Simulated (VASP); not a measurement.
Here is a VASP 6.6.1 calculation.

INCAR

```
  ALGO = Normal
  DIPOL = 0.5 0.5 0.489
  EDIFF = 1E-6
  ENCUT = 400
  GGA = RE
  GGA_COMPAT = F
  IDIPOL = 3
  ISIF = 2
  ISMEAR = 0
  IVDW = 12
  LASPH = T
  LCHARG = F
  LDIPOL = T
  LREAL = F
  LWAVE = F
  NBANDS = 24
  NELM = 120
  NELMDL = -8
  PREC = Accurate
  SIGMA = 0.04
```

KPOINTS

```
k-points
0
Gamma
  12 12 1
```

POSCAR

```
Sb2Te2Pt
1.0
    4.0061938904      0.0000000000      0.0000000000
   -2.0030969452      3.4694656816      0.0000000000
    0.0000000000      0.0000000000     22.6300000000
Te Pt Sb
2 1 2
Direct
    0.3333333333      0.6666666667      0.3390493529
    0.6666666667      0.3333333333      0.4625454409
    0.0000000000      0.0000000000      0.4007918683
    0.0000000000      0.0000000000      0.5827056645
    0.6666666667      0.3333333333      0.6576827507
```

Potentials or basis: VASP PAW PBE potentials, release 64 (Te, Pt, Sb).

Command:

```console
$ cat potpaw_PBE.64/Te/POTCAR potpaw_PBE.64/Pt/POTCAR potpaw_PBE.64/Sb/POTCAR > POTCAR
$ mpirun -np 1 vasp_std > vasp.out
```

Task: Predict the largest force.

Result: 0.071 eV/Å.

Task: Estimate the dispersion energy per atom.

Result: -0.759 eV.

Forces in eV/Å, atoms in the order of the input:
```
Te   0.000  0.000  0.024
Te   0.000  0.000 -0.011
Pt   0.000  0.000 -0.004
Sb   0.000  0.000 -0.071
Sb   0.000  0.000  0.062
```

Caveat: the PAW data sets were made with another functional, which shifts forces and pressure a little.

Time and hardware: the revPBE+D3(BJ) single point behind this (5 atoms in its input) needed 2.6 min on one MPI rank of Intel Xeon (Emerald Rapids). The host was shared, so the time is rough.
